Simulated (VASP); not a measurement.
# Zn3CdTe4 in VASP: further runs, part 2 of 2

VASP 6.6.1. Earlier steps stand in the parts before.

**4. Single point, PBE**

INCAR

```
ALGO = Normal ; EDIFF = 1E-6
ENCUT = 520 ; GGA = PE
ISIF = 2 ; ISMEAR = 0
LASPH = T ; LCHARG = F
LREAL = F ; LWAVE = F
NBANDS = 46 ; NELM = 60
PREC = Accurate ; SIGMA = 0.1
```

KPOINTS

```
k-points
0
Gamma
  4 2 4
```

POSCAR

```
Zn3CdTe4
1.0
    4.4380679000      0.0000000000      0.0000000000
    0.0000000000      8.8985008000      0.0000000000
    0.0000000000      0.0000000000      6.2937749000
Zn Cd Te
3 1 4
Direct
    0.0000000000      0.7581910000      0.0003030000
    0.5000000000      0.0000000000      0.5008890000
    0.0000000000      0.2418090000      0.0003030000
    0.5000000000      0.5000000000      0.5008030000
    0.5000000000      0.7619810000      0.7594780000
    0.0000000000      0.0000000000      0.2575670000
    0.5000000000      0.2380190000      0.7594780000
    0.0000000000      0.5000000000      0.2211790000
```

Started as:

```bash
> cat potpaw_PBE.64/Zn/POTCAR potpaw_PBE.64/Cd/POTCAR potpaw_PBE.64/Te/POTCAR > POTCAR
> mpirun -np 1 vasp_std > vasp.out
```

It took 2.1 min on 1 thread of AMD EPYC 9R45 (Zen 5), shared host; peak memory 0.42 GiB.

It converged, with:

```
Free energy            : -20.2146 eV
Pressure               : 0.2 GPa
Largest force          : 0.020 eV/Å
Band gap on the k mesh : 0.87 eV
```

Forces on the atoms (eV/Å):
```
Zn   0.000 -0.005 -0.001
Zn   0.000  0.000 -0.001
Zn   0.000  0.005 -0.001
Cd   0.000  0.000 -0.001
Te   0.000 -0.002  0.009
Te   0.000  0.000  0.006
Te   0.000  0.002  0.009
Te   0.000  0.000 -0.020
```

Stress tensor (GPa, compression positive):
```
 0.27  0.00  0.00
 0.00  0.29  0.00
 0.00  0.00 -0.02
```

Levels at points of the mesh, in eV from the valence-band top:
```tsv
k point	band 33	band 34	band 35	band 36	band 37	band 38	band 39	band 40
(0.00, 0.00, 0.00)	-0.76	-0.06	-0.02	0.00	0.87	2.33	2.44	2.92
(0.50, 0.00, 0.00)	-1.91	-1.89	-0.98	-0.76	2.24	2.49	2.50	2.53
(0.00, 0.50, 0.00)	-0.95	-0.80	-0.30	-0.10	2.28	2.38	2.51	3.04
(0.50, 0.50, 0.00)	-1.84	-1.81	-1.77	-1.53	2.88	3.07	3.16	3.36
(0.00, 0.00, 0.50)	-0.92	-0.85	-0.81	-0.59	1.67	1.70	2.58	2.83
(0.50, 0.00, 0.50)	-0.94	-0.84	-0.81	-0.72	1.62	1.74	4.14	4.29
(0.00, 0.50, 0.50)	-1.10	-1.10	-1.02	-0.65	2.37	2.47	2.54	2.75
(0.50, 0.50, 0.50)	-1.38	-1.36	-1.35	-1.31	3.14	3.15	3.18	3.20
```

Caveat: spin-orbit coupling is left out, which moves the levels of the heavy elements.

**5. Single point, PBE (27.34 Å³/atom)**

This run uses another cell than the first one, of 27.34 Å³/atom.

INCAR

```
SYSTEM = Zn3CdTe4
ALGO = Normal
EDIFF = 1E-7
ENCUT = 520
GGA = PE
ISIF = 2
ISMEAR = 0
LASPH = .True.
LCHARG = .False.
LREAL = .False.
LWAVE = .False.
NBANDS = 46
NELM = 80
PREC = Accurate
SIGMA = 0.02
```

KPOINTS

```
k-points
0
Gamma
  6 4 4
  0 0 0
```

POSCAR

```
Zn3CdTe4
1.0
    4.2467934471      0.0000000000      0.0000000000
    0.0000000000      8.5337464775      0.0000000000
    0.0000000000      0.0000000000      6.0353684650
Zn Cd Te
3 1 4
Direct
    0.0000000000      0.7590200957      0.0007078076
    0.5000000000      0.0000000000      0.4986682090
    0.0000000000      0.2409799043      0.0007078076
    0.5000000000      0.5000000000      0.5033209170
    0.5000000000      0.7630653452      0.7597877845
    0.0000000000      0.0000000000      0.2582715741
    0.5000000000      0.2369346548      0.7597877845
    0.0000000000      0.5000000000      0.2187481154
```

Potentials or basis: VASP PAW PBE potentials, release 64 (Zn, Cd, Te).

Started as:

```bash
> cat potpaw_PBE.64/Zn/POTCAR potpaw_PBE.64/Cd/POTCAR potpaw_PBE.64/Te/POTCAR > POTCAR
> mpirun -np 1 vasp_std > vasp.out
```

OUTCAR:

```text
SYSTEM = Zn3CdTe4
   EDIFF = 1E-7
   ENCUT = 520
   GGA = PE
   ISIF = 2
   ISMEAR = 0
   LASPH = .True.
   LREAL = .False.
   NELM = 80
   PREC = Accurate

 ion  position               nearest neighbor table
   1  0.000  0.759  0.001-   8 2.57   5 2.57   5 2.57   6 2.58
   2  0.500  0.000  0.499-   5 2.56   7 2.56   6 2.57   6 2.57
   3  0.000  0.241  0.001-   8 2.57   7 2.57   7 2.57   6 2.58
   4  0.500  0.500  0.503-   5 2.73   7 2.73   8 2.73   8 2.73
   5  0.500  0.763  0.760-   2 2.56   1 2.57   1 2.57   4 2.73
   6  0.000  0.000  0.258-   2 2.57   2 2.57   3 2.58   1 2.58
   7  0.500  0.237  0.760-   2 2.56   3 2.57   3 2.57   4 2.73
[... 1391 lines left out ...]
  Total        9.8077307      9.8057842      9.8119700      0.0000000      0.0000000      0.0000000
  in kB       71.8413442     71.8270861     71.8723971      0.0000000      0.0000000      0.0000000
  external PRESSURE =      71.8469425 kB  Pullay stress =       0.0000000 kB

 VOLUME and BASIS-vectors are now :
 -----------------------------------------------------------------------------
  energy-cutoff  :      520.00
  volume of cell :      218.73
      direct lattice vectors                 reciprocal lattice vectors
     4.246793447  0.000000000  0.000000000     0.235471777  0.000000000  0.000000000
     0.000000000  8.533746477  0.000000000     0.000000000  0.117181827  0.000000000
     0.000000000  0.000000000  6.035368465     0.000000000  0.000000000  0.165689967

 POSITION                                       TOTAL-FORCE (eV/Angst)
 -----------------------------------------------------------------------------------
      0.00000      6.47729      0.00427        -0.000000     -0.003209      0.000013
      2.12340      0.00000      3.00965         0.000000      0.000000     -0.001172
      0.00000      2.05646      0.00427        -0.000000      0.003209      0.000013
      2.12340      4.26687      3.03773         0.000000      0.000000      0.000705
      2.12340      6.51181      4.58560         0.000000      0.007208      0.005589
      0.00000      0.00000      1.55876         0.000000      0.000000      0.000114
      2.12340      2.02194      4.58560         0.000000     -0.007208      0.005589
      0.00000      4.26687      1.32023         0.000000      0.000000     -0.010851
 -----------------------------------------------------------------------------------
    total drift:                                0.000000      0.000000     -0.000432

  FREE ENERGIE OF THE ION-ELECTRON SYSTEM (eV)
  ---------------------------------------------------
  free  energy   TOTEN  =       -19.7112316502 eV

  energy  without entropy=      -19.7112316502  energy(sigma->0) =      -19.71123165
```

Wall time 3 min (1 thread of AMD EPYC 9R45 (Zen 5), shared host); peak memory 0.48 GiB.

What came out:

```
Free energy            : -19.7112 eV
Pressure               : 7.2 GPa
Largest force          : 0.011 eV/Å
Band gap on the k mesh : 1.40 eV
```

Forces in eV/Å, atoms in the order of the input:
```
Zn   0.000 -0.003  0.000
Zn   0.000  0.000 -0.001
Zn   0.000  0.003  0.000
Cd   0.000  0.000  0.001
Te   0.000  0.007  0.006
Te   0.000  0.000  0.000
Te   0.000 -0.007  0.006
Te   0.000  0.000 -0.011
```

Caveat: the cell stands under pressure; spin-orbit coupling is left out, which moves the levels of the heavy elements. A k mesh can miss the band edges.

**6. Relaxation of shape and atoms at fixed volume, PBE (34.18 Å³/atom)**

This run uses another cell than the first one, of 34.18 Å³/atom.

INCAR

```
SYSTEM = Zn3CdTe4
PREC = Accurate ; ENCUT = 600
EDIFF = 1E-7 ; ISMEAR = 0
SIGMA = 0.02 ; LREAL = .False.
LASPH = .True. ; NELM = 100
ALGO = Normal ; ISIF = 4
LWAVE = .False. ; LCHARG = .False.
GGA = PE ; IBRION = 2
NSW = 50 ; EDIFFG = -0.01
KPAR = 4
```

KPOINTS

```
regular mesh
0
Gamma
  6 4 4
  0 0 0
```

POSCAR

```
Zn3CdTe4
1.0
    4.5834724416      0.0000000000      0.0000000000
    0.0000000000      9.1822521315      0.0000000000
    0.0000000000      0.0000000000      6.4963713042
Zn Cd Te
3 1 4
Direct
    0.0000000000      0.7578264751      0.0001757263
    0.5000000000      0.0000000000      0.5019905320
    0.0000000000      0.2421735249      0.0001757263
    0.5000000000      0.5000000000      0.4996256781
    0.5000000000      0.7615492385      0.7592900922
    0.0000000000      0.0000000000      0.2572268499
    0.5000000000      0.2384507615      0.7592900922
    0.0000000000      0.5000000000      0.2222253032
```

Potentials or basis: VASP PAW PBE potentials, release 64 (Zn, Cd, Te).

Started as:

```bash
> cat potpaw_PBE.64/Zn/POTCAR potpaw_PBE.64/Cd/POTCAR potpaw_PBE.64/Te/POTCAR > POTCAR
> mpirun -np 4 vasp_std > vasp.out
```

Wall time 8.9 min (4 MPI ranks of Oxide Virtual Turin-like, shared host); peak memory 0.77 GiB.

It converged, with:

| Item | Value |
| --- | --- |
| Free energy | -20.0585 eV |
| Energy gained by relaxing | 0.0 meV/atom |
| Ionic steps | 3 |
| Pressure after relaxing | -3.1 GPa |
| Largest force after relaxing | 0.009 eV/Å |
| Band gap on the k mesh | 0.51 eV |

Forces on the atoms (eV/Å):
```
Zn   0.000  0.000 -0.001
Zn   0.000  0.000  0.003
Zn   0.000  0.000 -0.001
Cd   0.000  0.000 -0.004
Te   0.000 -0.008  0.001
Te   0.000  0.000  0.002
Te   0.000  0.008  0.001
Te   0.000  0.000 -0.001
```

Step by step:
```csv
step,energy change (eV),largest force (eV/Å),pressure (GPa),volume (Å³)
1,0.0000,0.0232,-3.08,273.41
2,-0.0001,0.0167,-3.08,273.41
3,-0.0001,0.0085,-3.08,273.41
```

Final structure:
```yaml
crystal:
  lattice:
    - [4.58506, 0.00000, 0.00000]
    - [0.00000, 9.18142, 0.00000]
    - [0.00000, 0.00000, 6.49470]
  atoms:
    - { symbol: Zn, position: [0.00000, 0.75781, 0.00016] }
    - { symbol: Zn, position: [0.50000, 0.00000, 0.50253] }
    - { symbol: Zn, position: [0.00000, 0.24219, 0.00016] }
    - { symbol: Cd, position: [0.50000, 0.50000, 0.49916] }
    - { symbol: Te, position: [0.50000, 0.76163, 0.75916] }
    - { symbol: Te, position: [0.00000, 0.00000, 0.25691] }
    - { symbol: Te, position: [0.50000, 0.23837, 0.75916] }
    - { symbol: Te, position: [0.00000, 0.50000, 0.22275] }
```

Levels at points of the mesh, in eV from the valence-band top:
```csv
k point,band 32,band 33,band 34,band 35,band 36,band 37,band 38,band 39,band 40,band 41
"(0.00, 0.00, 0.00)",-0.80,-0.63,-0.04,-0.02,0.00,0.51,2.36,2.60,2.75,3.16
"(0.50, 0.00, 0.00)",-1.67,-1.62,-1.60,-0.82,-0.63,2.27,2.51,2.70,2.75,2.76
"(0.00, 0.50, 0.00)",-1.29,-0.78,-0.65,-0.24,-0.09,1.98,2.11,2.59,2.98,4.22
"(0.50, 0.50, 0.00)",-1.63,-1.55,-1.51,-1.49,-1.28,2.85,2.94,3.05,3.31,3.61
"(0.00, 0.00, 0.50)",-0.88,-0.78,-0.71,-0.67,-0.51,1.56,1.61,2.47,2.75,3.43
"(0.50, 0.00, 0.50)",-1.94,-0.78,-0.70,-0.68,-0.60,1.53,1.63,3.83,3.95,4.74
"(0.00, 0.50, 0.50)",-0.93,-0.92,-0.91,-0.87,-0.55,2.19,2.31,2.35,2.51,4.50
"(0.50, 0.50, 0.50)",-1.82,-1.14,-1.14,-1.12,-1.10,2.94,2.94,2.95,2.99,4.60
```

Caveat: semilocal functionals underestimate gaps, and a narrow one can read as zero; spin-orbit coupling is left out, which moves the levels of the heavy elements.

**7. The runs side by side**

| task | cell | k mesh | cutoff (eV) | smearing | gap on the mesh (eV) | pressure (GPa) | largest force (eV/Å) |
| --- | --- | --- | --- | --- | --- | --- | --- |
| single point | a = 4.438, b = 6.294, c = 8.899 Å, 8 atoms, atomic positions A | 4 × 2 × 2 | 520 | gaussian 0.1 eV | 0.86 | 0.2 | 0.02 |
| single point | a = 4.460, b = 6.242, c = 8.940 Å, 8 atoms, atomic positions B | 4 × 2 × 2 | 520 | gaussian 0.1 eV | 0.87 | 0.1 | 0.01 |
| single point | a = 4.438, b = 8.899, c = 6.294 Å, 8 atoms, atomic positions A | 4 × 2 × 4 | 520 | gaussian 0.1 eV | 0.87 | 0.2 | 0.02 |
| single point | a = 4.247, b = 8.534, c = 6.035 Å, 8 atoms, atomic positions C | 6 × 4 × 4 | 520 | gaussian 0.02 eV | 1.40 | 7.2 | 0.01 |
| relaxation of shape and atoms at fixed volume | relaxed from a = 4.583, b = 9.182, c = 6.496 Å, 8 atoms, atomic positions D | 6 × 4 × 4 | 600 | gaussian 0.02 eV | 0.51 | -3.1 | 0.01 |

Alike in all rows: level PBE; potentials or basis VASP PAW PBE potentials, release 64 (Zn, Cd, Te); no spin polarisation.

Caveats: some runs use coarse meshes; spin-orbit coupling is left out, which moves the levels of the heavy elements; the cell stands under pressure (at least some runs); semilocal functionals underestimate gaps, and a narrow one can read as zero (at least some runs).

Total energies depend on the potentials used, so only differences within one code and one set of settings carry meaning.
